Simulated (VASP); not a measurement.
A run of VASP 6.6.1:

File POSCAR:

```
ZnSe
1.0
   -0.0910559573      2.8263373476      2.8263373476
    2.8263373476     -0.0910559573      2.8263373476
    2.8263373476      2.8263373476     -0.0910559573
Zn Se
1 1
Direct
   -0.0025818973     -0.0025818973     -0.0025818973
    0.2525818973      0.2525818973      0.2525818973
```

File INCAR.step1:

```
SYSTEM = ZnSe
ALGO = Normal
EDIFF = 1E-5
ENCUT = 520
GGA = PE
ISIF = 2
ISMEAR = 0
KPAR = 4
LASPH = .TRUE.
LCHARG = .FALSE.
LREAL = .FALSE.
LWAVE = .TRUE.
NBANDS = 16
NELM = 60
PREC = Accurate
SIGMA = 0.01
```

INCAR.step2

```
SYSTEM = ZnSe
ALGO = Normal
EDIFF = 1E-6
ENCUT = 520
GGA = PE
HFSCREEN = 0.2079
ISIF = 2
ISMEAR = 0
ISTART = 1
KPAR = 4
LASPH = .TRUE.
LCHARG = .FALSE.
LHFCALC = .TRUE.
LREAL = .FALSE.
LWAVE = .FALSE.
NBANDS = 16
NELM = 60
PREC = Accurate
PRECFOCK = Normal
SIGMA = 0.01
```

File KPOINTS:

```
k-points
0
G
  6 6 6
  0 0 0
```

Potentials or basis: VASP PAW PBE potentials, release 64 (Zn, Se).

The run is started by

```console
$ cat potpaw_PBE.64/Zn/POTCAR potpaw_PBE.64/Se/POTCAR > POTCAR
$ cp INCAR.step1 INCAR
$ mpirun -np 4 vasp_std > vasp.out
$ cp INCAR.step2 INCAR
$ mpirun -np 4 vasp_std > vasp.out
```

Hardware: 4 MPI ranks on Intel(R) Xeon(R) Platinum 8259CL CPU @ 2.50GHz (Skylake/Cascade Lake), on a shared host.

Task: How long does it take, and how much memory?

Result: Wall time 21 min on 4 MPI ranks on Intel(R) Xeon(R) Platinum 8259CL CPU @ 2.50GHz (Skylake/Cascade Lake) (shared host), peak memory 0.29 GiB a rank. Counts: k points 32.
